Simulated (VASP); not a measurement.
# Co (P6_3/mmc) in VASP: a series of runs, part 2 of 2

VASP 6.6.1. The steps go on from the part before.

### 4 Single point, PBE

The input, INCAR:

```
SYSTEM = Co
PREC = Accurate
ENCUT = 600
EDIFF = 1E-6
ISMEAR = 1
SIGMA = 0.03
LREAL = .FALSE.
LASPH = .TRUE.
NELM = 120
ALGO = Normal
ISIF = 2
LWAVE = .FALSE.
LCHARG = .FALSE.
GGA = PE
NBANDS = 16
GGA_COMPAT = .FALSE.
```

The input, KPOINTS:

```
Automatic mesh
0
G
  15 15 8
  0 0 0
```

The input, POSCAR:

```
Co
1.0
    2.4583936733      0.0000000000      0.0000000000
   -1.2291968366      2.1290313736      0.0000000000
    0.0000000000      0.0000000000      3.9606917934
Co
2
Direct
    0.3333333333      0.6666666667      0.2500000000
    0.6666666667      0.3333333333      0.7500000000
```

Potentials or basis: VASP PAW PBE potentials, release 64 (Co).

On the command line:

```console
$ cat potpaw_PBE.64/Co/POTCAR > POTCAR
$ mpirun -np 1 vasp_std > vasp.out
```

OUTCAR:

```text
SYSTEM = Co
   PREC = Accurate
   ENCUT = 600
   EDIFF = 1E-6
   ISMEAR = 1
   LREAL = .FALSE.
   LASPH = .TRUE.
   NELM = 120
   ISIF = 2
   GGA = PE

 ion  position               nearest neighbor table
   1  0.333  0.667  0.250-   2 2.44   2 2.44   2 2.44   2 2.44   2 2.44   2 2.44
   2  0.667  0.333  0.750-   1 2.44   1 2.44   1 2.44   1 2.44   1 2.44   1 2.44

  LATTYP: Found a hexagonal cell.
 ALAT       =     2.4583936733
 C/A-ratio  =     1.6110893208

  Lattice vectors:

 A1 = (   2.4583936733,   0.0000000000,   0.0000000000)
 A2 = (  -1.2291968366,   2.1290313736,   0.0000000000)
[... 629 lines left out ...]
      5       8.5947      2.00000
      6       8.8307      2.00000
[... 8 lines left out ...]
     15      22.8603      0.00000
     16      24.8153      0.00000

 [... further k-points ...]
[... 5 lines left out ...]
  --------------------------------------------------------------------------------------
  -------------------------------------------------------------------------------------
  Total       -0.2458208     -0.2458208     -0.2678697     -0.0000000     -0.0000000      0.0000000
  in kB      -18.9987336    -18.9987336    -20.7028263     -0.0000000     -0.0000000      0.0000000
  external PRESSURE =     -19.5667645 kB  Pullay stress =       0.0000000 kB

 VOLUME and BASIS-vectors are now :
 -----------------------------------------------------------------------------
  energy-cutoff  :      600.00
  volume of cell :       20.73
      direct lattice vectors                 reciprocal lattice vectors
     2.458393673  0.000000000  0.000000000     0.406769677  0.234848582  0.000000000
    -1.229196837  2.129031374  0.000000000     0.000000000  0.469697165  0.000000000
     0.000000000  0.000000000  3.960691793     0.000000000  0.000000000  0.252481145

 POSITION                                       TOTAL-FORCE (eV/Angst)
 -----------------------------------------------------------------------------------
     -0.00000      1.41935      0.99017        -0.000000      0.000000      0.000000
      1.22920      0.70968      2.97052         0.000000     -0.000000      0.000000
 -----------------------------------------------------------------------------------
    total drift:                               -0.000000     -0.000000     -0.000000

  FREE ENERGIE OF THE ION-ELECTRON SYSTEM (eV)
  ---------------------------------------------------
  free  energy   TOTEN  =       -13.6384873797 eV

  energy  without entropy=      -13.6384719889  energy(sigma->0) =      -13.63848225
```

OSZICAR:

```text
N       E                     dE             d eps       ncg     rms          rms(c)
DAV:   1     0.813769401051E+02    0.81377E+02   -0.93058E+03  4464   0.172E+03
DAV:   2    -0.136954181566E+02   -0.95072E+02   -0.87315E+02  4328   0.253E+02
DAV:   3    -0.161738289027E+02   -0.24784E+01   -0.24195E+01  5344   0.559E+01
DAV:   4    -0.162120043499E+02   -0.38175E-01   -0.38166E-01  6000   0.536E+00
DAV:   5    -0.162124208807E+02   -0.41653E-03   -0.41653E-03  5456   0.531E-01    0.148E+01
DAV:   6    -0.140721479871E+02    0.21403E+01   -0.11180E+01  4624   0.720E+01    0.496E+00
DAV:   7    -0.136791011484E+02    0.39305E+00   -0.15766E+00  5024   0.253E+01    0.186E+00
DAV:   8    -0.136445070967E+02    0.34594E-01   -0.17930E-02  7016   0.237E+00    0.622E-01
DAV:   9    -0.136384724484E+02    0.60346E-02   -0.12186E-03  6528   0.450E-01    0.618E-02
DAV:  10    -0.136384849394E+02   -0.12491E-04   -0.78399E-05  4928   0.108E-01    0.383E-02
DAV:  11    -0.136384864881E+02   -0.15486E-05   -0.19938E-06  4896   0.227E-02    0.597E-03
DAV:  12    -0.136384873797E+02   -0.89163E-06   -0.82493E-07  2872   0.129E-02
   1 F= -.13638487E+02 E0= -.13638482E+02  d E =-.153908E-04
```

stdout:

```text
POSCAR found type information on POSCAR Co
 POSCAR found :  1 types and       2 ions
 scaLAPACK will be used
 LDA part: xc-table for (Slater+PW92), standard interpolation
 POSCAR, INCAR and KPOINTS ok, starting setup
 FFT: planning ... GRIDC
 FFT: planning ... GRID_SOFT
 FFT: planning ... GRID
 WAVECAR not read
 entering main loop
```

Run time: 31 s. Hardware: 1 thread of AMD EPYC 9R45 (Zen 5), shared host; peak memory 0.14 GiB.

Results:

```
Free energy            : -13.6385 eV
Pressure               : -2.0 GPa
Band gap on the k mesh : zero (band 9 reaches 11.21 eV, above the bottom of band 10 at 9.66 eV)
```

Levels at points of the mesh, in eV from the Fermi level:
```
           k point  band 7  band 8  band 9  band 10  band 11  band 12
(0.00, 0.00, 0.00)   -1.52   -1.16   -1.16    -0.04     0.09     0.09
(0.00, 0.00, 0.50)   -1.96   -1.96   -0.25    -0.25    -0.25    -0.25
```

Caveat: the run has no spin polarisation.

### 5 Single point, PBE

Edit INCAR of step 4 so:

```diff
@@ -5,3 +5,3 @@
 ISMEAR = 1
-SIGMA = 0.03
+SIGMA = 0.1
 LREAL = .FALSE.
```

KPOINTS is that of step 4.

POSCAR is that of step 4.

On the command line:

```console
$ cat potpaw_PBE.64/Co/POTCAR > POTCAR
$ mpirun -np 1 vasp_std > vasp.out
```

It took 30 s on 1 thread of AMD EPYC 9R45 (Zen 5), shared host; peak memory 0.13 GiB.

It converged, with:

| Item | Value |
| --- | --- |
| Free energy | -13.6387 eV |
| Pressure | -1.7 GPa |
| Band gap on the k mesh | zero (band 9 reaches 11.21 eV, above the bottom of band 10 at 9.67 eV) |

Levels at points of the mesh, in eV from the Fermi level:
```
           k point  band 5  band 6  band 7  band 8  band 9  band 10  band 11  band 12  band 13  band 14
(0.00, 0.00, 0.00)   -1.89   -1.53   -1.53   -1.16   -1.16    -0.05     0.08     0.08     7.29    22.24
(0.00, 0.00, 0.50)   -1.97   -1.97   -1.97   -1.97   -0.26    -0.26    -0.26    -0.26    15.86    15.86
```

Caveat: the run has no spin polarisation.

### 6 Single point, PBE

The input, INCAR:

```
  ALGO = Normal
  EDIFF = 1E-6
  ENCUT = 600
  GGA = PE
  GGA_COMPAT = F
  ISIF = 2
  ISMEAR = 1
  LASPH = T
  LCHARG = F
  LREAL = F
  LWAVE = F
  NBANDS = 16
  NELM = 120
  PREC = Accurate
  SIGMA = 0.3
```

The input, KPOINTS:

```
k-points
0
Gamma
  15 15 8
```

POSCAR is that of step 5.

Potentials or basis: VASP PAW PBE potentials, release 64 (Co).

On the command line:

```console
$ cat potpaw_PBE.64/Co/POTCAR > POTCAR
$ mpirun -np 1 vasp_std > vasp.out
```

Wall time 33 s (1 thread of AMD EPYC 9R45 (Zen 5), shared host); peak memory 0.13 GiB.

Results (log left out):

* Free energy: -13.6407 eV
* Pressure: -1.5 GPa
* Band gap on the k mesh: zero (band 9 reaches 11.22 eV, above the bottom of band 10 at 9.67 eV)

Stress tensor (GPa, compression positive):
```
-1.52  0.00  0.00
 0.00 -1.52  0.00
 0.00  0.00 -1.36
```

Levels at points of the mesh, in eV from the Fermi level:
```csv
k point,band 5,band 6,band 7,band 8,band 9,band 10,band 11,band 12,band 13,band 14
"(0.00, 0.00, 0.00)",-1.88,-1.52,-1.52,-1.14,-1.14,-0.03,0.10,0.10,7.30,22.25
"(0.00, 0.00, 0.50)",-1.96,-1.96,-1.96,-1.96,-0.24,-0.24,-0.24,-0.24,15.87,15.87
```

Caveat: the run has no spin polarisation. Spin polarisation is off, so any magnetic state and its effect on volume and gap are missing.

### 7 The runs side by side

```tsv
smearing	gap on the mesh (eV)	pressure (GPa)
fermi-dirac 1 eV	none	32.0
methfessel-paxton 0.01 eV	none	-2.0
methfessel-paxton 0.03 eV	none	-2.0
methfessel-paxton 0.1 eV	none	-1.7
methfessel-paxton 0.3 eV	none	-1.5
```

Alike in all rows: task single point; level PBE; potentials or basis VASP PAW PBE potentials, release 64 (Co); no spin polarisation; cell as given; k mesh 15 × 15 × 8; cutoff (eV) 600.

Every run on the cell as given and a fine mesh finds a metal.

Caveats: the run has no spin polarisation.

Absolute energies hang on the potentials; compare differences alone.
